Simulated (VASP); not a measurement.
# MgO2 (R-3m) in VASP: notebook

The runs below take MgO2 through single point, with r2SCAN.

Program: VASP 6.6.1. These are calculated values, not measurements. Logs are shortened: lines on timing, memory, paths and dates and some standing lists are left out, and cuts for length are marked.

### Step 1. The cell of the first run

It takes space group R-3m (No. 166, trigonal). The conventional cell has a = 3.129 Å, b = 3.129 Å, c = 9.958 Å, α = 90.00°, β = 90.00°, γ = 120.00°. Within 2.7 Å of Mg (site symmetry -3m) lie 6 O at 2.04 Å. Within 1.9 Å of O (site symmetry 3m) lie 1 O at 1.42 Å.

### Step 2. Single point, r2SCAN (strain -0.025 along x and y, -0.050 along z)

File POSCAR:

```
MgO2
1.0
    1.5646419906      0.9033464745      3.3192799312
   -1.5646419906      0.9033464745      3.3192799312
    0.0000000000     -1.8066929489      3.3192799312
Mg O
1 2
Direct
    0.0000000000      0.0000000000      0.0000000000
    0.4287860000      0.4287860000      0.4287860000
    0.5712140000      0.5712140000      0.5712140000
```

File INCAR.step1:

```
SYSTEM = MgO2
ALGO     = Normal         ! electronic algorithm
EDIFF    = 1E-5           ! SCF threshold, eV
ENCUT    = 920            ! plane-wave cutoff, eV
GGA      = PE             ! functional
GGA_COMPAT= .False.      
ISMEAR   = 0              ! smearing method
LASPH    = .True.         ! aspherical terms in the spheres
LCHARG   = .False.        ! write CHGCAR
LREAL    = .False.        ! projectors in reciprocal space
LWAVE    = .True.         ! write WAVECAR
NBANDS   = 18             ! bands
NELM     = 120            ! most SCF steps
PREC     = Accurate       ! precision mode
SIGMA    = 0.05           ! smearing width, eV
```

File INCAR.step2:

```
SYSTEM = MgO2
ALGO     = Normal         ! electronic algorithm
EDIFF    = 1E-6           ! SCF threshold, eV
ENCUT    = 920            ! plane-wave cutoff, eV
GGA_COMPAT= .False.      
ISIF     = 2              ! what is computed and relaxed
ISMEAR   = 0              ! smearing method
ISTART   = 1            
LASPH    = .True.         ! aspherical terms in the spheres
LCHARG   = .False.        ! write CHGCAR
LMIXTAU  = .True.       
LREAL    = .False.        ! projectors in reciprocal space
LWAVE    = .False.        ! write WAVECAR
METAGGA  = R2SCAN         ! meta-GGA
NBANDS   = 18             ! bands
NELM     = 120            ! most SCF steps
PREC     = Accurate       ! precision mode
SIGMA    = 0.05           ! smearing width, eV
```

File KPOINTS:

```
k-points
0
Gamma
  12 12 12
  0 0 0
```

Potentials or basis: VASP PAW PBE potentials, release 64 (Mg_sv, O).

On the command line:

```bash
$ cat potpaw_PBE.64/Mg_sv/POTCAR potpaw_PBE.64/O/POTCAR > POTCAR
$ cp INCAR.step1 INCAR
$ mpirun -np 1 vasp_std > vasp.out
$ cp INCAR.step2 INCAR
$ mpirun -np 1 vasp_std > vasp.out
```

OUTCAR:

```text
SYSTEM = MgO2
   EDIFF = 1E-6
   ENCUT = 920
   ISIF = 2
   ISMEAR = 0
   ISTART = 1
   LASPH = .True.
   LREAL = .False.
   METAGGA = R2SCAN
   NELM = 120
   PREC = Accurate

 ion  position               nearest neighbor table
   1  0.000  0.000  0.000-   3 2.04   3 2.04   2 2.04   2 2.04   3 2.04   2 2.04
   2  0.429  0.429  0.429-   3 1.42   1 2.04   1 2.04   1 2.04
   3  0.571  0.571  0.571-   2 1.42   1 2.04   1 2.04   1 2.04

  LATTYP: Found a trigonal (rhomboedric) cell.
 ALAT       =     3.7791214155
 COS(alpha) =     0.6571704347

  Lattice vectors:

 A1 = (   1.5646419906,   0.9033464745,   3.3192799312)
 A2 = (  -1.5646419906,   0.9033464745,   3.3192799312)
 A3 = (   0.0000000000,  -1.8066929489,   3.3192799312)

Analysis of symmetry for initial positions (statically):
=====================================================================
 Subroutine PRICEL returns:
 Original cell was already a primitive cell.

 Routine SETGRP: Setting up the symmetry group for a
 trigonal (rhombohedral) supercell.

 Subroutine GETGRP returns: Found 12 space group operations
 (whereof 12 operations were pure point group operations)
 out of a pool of 12 trial point group operations.

The static configuration has the point symmetry D_3d.

Analysis of symmetry for dynamics (positions and initial velocities):
=====================================================================
 Subroutine PRICEL returns:
 Original cell was already a primitive cell.

 Routine SETGRP: Setting up the symmetry group for a
 trigonal (rhombohedral) supercell.

 Subroutine GETGRP returns: Found 12 space group operations
 (whereof 12 operations were pure point group operations)
 out of a pool of 12 trial point group operations.

The dynamic configuration has the point symmetry D_3d.

 Subroutine INISYM returns: Found 12 space group operations
 (whereof 12 operations are pure point group operations),
 and found     1 'primitive' translations

----------------------------------------------------------------------------------------

                                     Primitive cell

  volume of cell :      28.1491

  direct lattice vectors                    reciprocal lattice vectors
     1.564641991  0.903346475  3.319279931     0.319561921  0.184499161  0.100423387
    -1.564641991  0.903346475  3.319279931    -0.319561921  0.184499161  0.100423387
     0.000000000 -1.806692949  3.319279931     0.000000000 -0.368998322  0.100423387

  length of vectors
     3.779121416  3.779121416  3.779121416     0.382419427  0.382419427  0.382419427

  position of ions in fractional coordinates (direct lattice)
     0.000000000  0.000000000  0.000000000
     0.428786000  0.428786000  0.428786000
     0.571214000  0.571214000  0.571214000

  ion indices of the primitive-cell ions
   primitive index   ion index
                 1           1
                 2           2
                 3           3

----------------------------------------------------------------------------------------

 KPOINTS: k-points

Automatic generation of k-mesh.
 Grid dimensions read from file:
 generate k-points for:   12   12   12

 Generating k-lattice:

  Cartesian coordinates                     Fractional coordinates (reciprocal lattice)
     0.026630160  0.015374930  0.008368616     0.083333333 -0.000000000 -0.000000000
    -0.026630160  0.015374930  0.008368616    -0.000000000  0.083333333 -0.000000000
     0.000000000 -0.030749860  0.008368616    -0.000000000 -0.000000000  0.083333333

  Length of vectors
     0.031868286  0.031868286  0.031868286

  Shift w.r.t. Gamma in fractional coordinates (k-lattice)
     0.000000000  0.000000000  0.000000000

 Subroutine IBZKPT returns following result:
 ===========================================

 Found    189 irreducible k-points:

 Following reciprocal coordinates:
            Coordinates               Weight
  0.000000  0.000000  0.000000      1.000000
  0.083333  0.000000  0.000000      6.000000
  0.166667  0.000000  0.000000      6.000000
  0.250000  0.000000  0.000000      6.000000
  0.333333  0.000000  0.000000      6.000000
  0.416667  0.000000  0.000000      6.000000
[... 16 lines left out ...]
  0.500000  0.166667  0.000000     12.000000
 -0.416667  0.166667  0.000000     12.000000
 [... further k-points ...]
   k-points           NKPTS =    189   k-points in BZ     NKDIM =    189   number of bands    NBANDS=     18
   number of dos      NEDOS =    301   number of ions     NIONS =      3
   total plane-waves  NPLWV =  64000
   dimension x,y,z NGX =    40 NGY =   40 NGZ =   40
   dimension x,y,z NGXF=    80 NGYF=   80 NGZF=   80
   ions per type =               1   2
   NGX,Y,Z   is equivalent  to a cutoff of  17.60, 17.60, 17.60 a.u.
   NGXF,Y,Z  is equivalent  to a cutoff of  35.19, 35.19, 35.19 a.u.
 SYSTEM =  MgO2
   PREC   = accura    normal or accurate (medium, high low for compatibility)
   ISTART =      1    job   : 0-new  1-cont  2-samecut
   ICHARG =      0    charge: 1-file 2-atom 10-const
   ISPIN  =      1    spin polarized calculation?
   LNONCOLLINEAR =      F non collinear calculations
   LSORBIT =      F    spin-orbit coupling
   LASPH  =      T    aspherical Exc in radial PAW
   ENCUT  =  920.0 eV  67.62 Ry    8.22 a.u.   9.35  9.35  9.35*2*pi/ulx,y,z
   NELM   =    120;   NELMIN=  2; NELMDL=  0     # of ELM steps
   EDIFF  = 0.1E-05   stopping-criterion for ELM
   LREAL  =      F    real-space projection
   EDIFFG = 0.1E-04   stopping-criterion for IOM
   NSW    =      0    number of steps for IOM
   IBRION =     -1    ionic relax: 0-MD 1-quasi-New 2-CG
   NFREE  =      0    steps in history (QN), initial steepest desc. (CG)
   ISIF   =      2    stress and relaxation
   ISYM   =      2    0-nonsym 1-usesym 2-fastsym
   POTIM  = 0.5000    time-step for ionic-motion
   TEBEG  =    0.0;   TEEND  =   0.0 temperature during run
   PSTRESS=    0.0 pullay stress
   NELECT =      22.0000    total number of electrons
   NUPDOWN=      -1.0000    fix difference up-down
   EMIN   =  10.00;   EMAX   =-10.00  energy-range for DOS
   EFERMI =   0.00;   METHOD = LEGACY
   ISMEAR =     0;   SIGMA  =   0.05  broadening in eV -4-tet -1-fermi 0-gaus
   EFERMI_NEDOS =   21; number of points for ismear=-14 and -15
   IALGO  =     38    algorithm
   IMIX   =      4    mixing-type and parameters
     AMIX     =   0.40;   BMIX     =  1.00
     AMIX_MAG =   1.60;   BMIX_MAG =  1.00
  volume/ion in A,a.u.               =       9.38        63.32
  Fermi-wavevector in a.u.,A,eV,Ry     =   1.507975  2.849660 30.939507  2.273990
  Thomas-Fermi vector in A             =   2.618491
   LORBIT       =      0    0 simple, 1 ext, 2 COOP (PROOUT), +10 PAW based schemes
   METAGGA = R2SCAN    functional components
   LHFCALC =     F    Hartree Fock is set to
   AEXX    =    0.0000 exact exchange contribution
   IVDW    =     0    specifies the selected vdW correction
   LEPSILON=     F    determine dielectric tensor
   LRPA    =     F    only Hartree local field effects (RPA)
 non-spin polarized calculation
 Gauss-broadening in eV      SIGMA  =   0.05
  energy-cutoff  :      920.00
  volume of cell :       28.15
 maximum number of plane-waves:      1805
 NGX is ok and might be reduce to    40

 number of electron      22.0000000 magnetization

 Free energy of the ion-electron system (eV)
  ---------------------------------------------------
  ext. energy  EPLUGINS =         0.00000000
  ---------------------------------------------------
  free energy    TOTEN  =       -21.45600244 eV

  energy without entropy =      -21.45600244  energy(sigma->0) =      -21.45600244

 E-fermi :   3.5315     XC(G=0): -11.5531

 val. band max:        3.1506548903   @ k =   0.5000   0.5000   0.5000
 cond. band min:       7.1774909648   @ k =   0.4167   0.4167   0.4167
 fundamental gap:      4.0268360745
 Fermi energy:         3.5315376076

 k-point     1 :       0.0000    0.0000    0.0000
  band No.  band energies     occupation
      1     -72.9225      2.00000
      2     -38.0739      2.00000
      3     -38.0187      2.00000
      4     -38.0187      2.00000
      5     -20.4992      2.00000
      6     -12.1658      2.00000
[... 10 lines left out ...]
     17      19.5735      0.00000
     18      21.8180      0.00000

 k-point     2 :       0.0833    0.0000    0.0000
  band No.  band energies     occupation
      1     -72.9223      2.00000
      2     -38.0735      2.00000
      3     -38.0220      2.00000
      4     -38.0193      2.00000
      5     -20.4632      2.00000
      6     -12.1964      2.00000
[... 10 lines left out ...]
     17      19.6847      0.00000
     18      21.4898      0.00000

 k-point     3 :       0.1667    0.0000    0.0000
  band No.  band energies     occupation
      1     -72.9217      2.00000
      2     -38.0724      2.00000
      3     -38.0310      2.00000
      4     -38.0211      2.00000
      5     -20.3634      2.00000
      6     -12.2794      2.00000
[... 10 lines left out ...]
     17      19.9129      0.00000
     18      20.7926      0.00000

 k-point     4 :       0.2500    0.0000    0.0000
  band No.  band energies     occupation
      1     -72.9209      2.00000
      2     -38.0709      2.00000
      3     -38.0431      2.00000
      4     -38.0235      2.00000
      5     -20.2231      2.00000
      6     -12.3920      2.00000
[... 10 lines left out ...]
     17      20.4680      0.00000
     18      20.7707      0.00000

 k-point     5 :       0.3333    0.0000    0.0000
  band No.  band energies     occupation
      1     -72.9201      2.00000
      2     -38.0698      2.00000
      3     -38.0548      2.00000
      4     -38.0259      2.00000
      5     -20.0778      2.00000
      6     -12.5044      2.00000
[... 10 lines left out ...]
     17      20.4199      0.00000
     18      21.9876      0.00000

 k-point     6 :       0.4167    0.0000    0.0000
  band No.  band energies     occupation
      1     -72.9196      2.00000
      2     -38.0702      2.00000
      3     -38.0621      2.00000
      4     -38.0276      2.00000
      5     -19.9679      2.00000
      6     -12.5872      2.00000
[... 307 lines left out ...]
 k-point    21 :       0.3333    0.1667    0.0000
  band No.  band energies     occupation
      1     -72.9205      2.00000
      2     -38.0709      2.00000
      3     -38.0465      2.00000
      4     -38.0272      2.00000
      5     -20.0999      2.00000
      6     -12.6886      2.00000
[... 10 lines left out ...]
     17      20.5775      0.00000
     18      21.8524      0.00000

 k-point    22 :       0.4167    0.1667   -0.0000
  band No.  band energies     occupation
      1     -72.9198      2.00000
      2     -38.0696      2.00000
      3     -38.0546      2.00000
      4     -38.0314      2.00000
      5     -19.9812      2.00000
      6     -12.7455      2.00000
[... 10 lines left out ...]
     17      20.6307      0.00000
     18      21.9012      0.00000

 k-point    23 :       0.5000    0.1667    0.0000
  band No.  band energies     occupation
      1     -72.9194      2.00000
      2     -38.0690      2.00000
      3     -38.0599      2.00000
      4     -38.0346      2.00000
      5     -19.9040      2.00000
      6     -12.7411      2.00000
[... 10 lines left out ...]
     17      20.1513      0.00000
     18      21.9741      0.00000

 k-point    24 :      -0.4167    0.1667    0.0000
  band No.  band energies     occupation
      1     -72.9192      2.00000
      2     -38.0687      2.00000
      3     -38.0617      2.00000
      4     -38.0359      2.00000
      5     -19.8913      2.00000
      6     -12.6749      2.00000
[... 10 lines left out ...]
     17      20.0455      0.00000
     18      21.9334      0.00000

 [... further k-points ...]

------------------------ aborting loop because EDIFF is reached ----------------------------------------

  FORCE on cell =-STRESS in cart. coord.  units (eV):
  Direction    XX          YY          ZZ          XY          YZ          ZX
  --------------------------------------------------------------------------------------
  -------------------------------------------------------------------------------------
  Total        0.9408282      0.9408282      5.1822685      0.0000000      0.0000000      0.0000000
  in kB       53.5496245     53.5496245    294.9619694      0.0000000      0.0000000      0.0000000
  external PRESSURE =     134.0204061 kB  Pullay stress =       0.0000000 kB

 VOLUME and BASIS-vectors are now :
 -----------------------------------------------------------------------------
  energy-cutoff  :      920.00
  volume of cell :       28.15
      direct lattice vectors                 reciprocal lattice vectors
     1.564641991  0.903346475  3.319279931     0.319561921  0.184499161  0.100423387
    -1.564641991  0.903346475  3.319279931    -0.319561921  0.184499161  0.100423387
     0.000000000 -1.806692949  3.319279931     0.000000000 -0.368998322  0.100423387

 POSITION                                       TOTAL-FORCE (eV/Angst)
 -----------------------------------------------------------------------------------
      0.00000      0.00000      0.00000         0.000000      0.000000     -0.000000
      0.00000      0.00000      4.26978         0.000000     -0.000000     -1.392684
      0.00000      0.00000      5.68806         0.000000      0.000000      1.392684
 -----------------------------------------------------------------------------------
    total drift:                                0.000000     -0.000000      0.000000

  FREE ENERGIE OF THE ION-ELECTRON SYSTEM (eV)
  ---------------------------------------------------
  free  energy   TOTEN  =       -21.4560024408 eV

  energy  without entropy=      -21.4560024408  energy(sigma->0) =      -21.45600244
```

Wall time 16 min (1 thread of Intel Xeon 6975P-C (Granite Rapids), shared host); peak memory 0.38 GiB.

Results:

| Item | Value |
| --- | --- |
| Free energy | -21.4560 eV |
| Pressure | 13.4 GPa |
| Largest force | 1.393 eV/Å |
| Band gap on the k mesh | 4.03 eV (least direct gap 4.05 eV) |

Forces in eV/Å, atoms in the order of the input:
```
Mg   0.000  0.000  0.000
O    0.000  0.000 -1.393
O    0.000  0.000  1.393
```

Caveat: the cell differs from its parent crystal (strain -0.025 along x and y, -0.050 along z); the stress differs along the axes, from 5 to 29 GPa; the PAW data sets were made with another functional, which shifts forces and pressure a little. A k mesh can miss the band edges.

### Step 3. Single point, r2SCAN (strain -0.025 along x and y, +0.000 along z)

File POSCAR:

```
MgO2
1.0
    1.5646419906      0.9033464745      3.4939788749
   -1.5646419906      0.9033464745      3.4939788749
    0.0000000000     -1.8066929489      3.4939788749
Mg O
1 2
Direct
    0.0000000000      0.0000000000      0.0000000000
    0.4287860000      0.4287860000      0.4287860000
    0.5712140000      0.5712140000      0.5712140000
```

File INCAR.step1:

```
PREC = Accurate
ENCUT = 920
ISMEAR = 0
SIGMA = 0.05
LREAL = F
LASPH = T
NELM = 120
NBANDS = 18
GGA = PE
ALGO = Normal
EDIFF = 1E-5
LWAVE = T
LCHARG = F
GGA_COMPAT = F
```

File INCAR.step2:

```
PREC = Accurate
ENCUT = 920
EDIFF = 1E-6
ISMEAR = 0
SIGMA = 0.05
LREAL = F
LASPH = T
NELM = 120
ALGO = Normal
ISIF = 2
LWAVE = F
LCHARG = T
METAGGA = R2SCAN
LMIXTAU = T
LELF = T
LVHAR = T
NBANDS = 18
ISTART = 1
GGA_COMPAT = F
```

File KPOINTS:

```
regular mesh
0
Gamma
  12 12 12
```

Potentials or basis: VASP PAW PBE potentials, release 64 (Mg_sv, O).

On the command line:

```bash
$ cat potpaw_PBE.64/Mg_sv/POTCAR potpaw_PBE.64/O/POTCAR > POTCAR
$ cp INCAR.step1 INCAR
$ mpirun -np 1 vasp_std > vasp.out
$ cp INCAR.step2 INCAR
$ mpirun -np 1 vasp_std > vasp.out
```

Wall time 10 min (1 thread of AMD EPYC 9R45 (Zen 5), shared host); peak memory 0.36 GiB.

It converged, with:

```
Free energy            : -21.5673 eV
Pressure               : 0.9 GPa
Largest force          : 0.378 eV/Å
Band gap on the k mesh : 2.85 eV
```

Forces in eV/Å, atoms in the order of the input:
```
Mg   0.000  0.000  0.000
O    0.000  0.000  0.378
O    0.000  0.000 -0.378
```

Stress tensor (GPa, compression positive):
```
 3.22  0.00  0.00
 0.00  3.22  0.00
 0.00  0.00 -3.72
```

Levels at points of the mesh, in eV from the valence-band top:
```
           k point  band 8  band 9  band 10  band 11  band 12  band 13  band 14  band 15
(0.00, 0.00, 0.00)   -3.38   -3.38    -0.86    -0.86     5.56     5.79    13.47    15.48
(0.50, 0.00, 0.00)   -6.27   -3.77    -1.30    -1.27     4.81     9.88    12.02    14.12
(0.50, 0.50, 0.00)   -5.61   -4.43    -2.26    -0.20     4.11     9.07    12.58    14.11
(0.50, 0.50, 0.50)   -3.93   -3.93     0.00     0.00     2.85     6.10    10.96    16.01
```

Caveat: the cell differs from its parent crystal (strain -0.025 along x and y, +0.000 along z); the stress differs along the axes, from -4 to 3 GPa; the PAW data sets were made with another functional, which shifts forces and pressure a little. A k mesh can miss the band edges.

(Continued in part 2 of 2.)
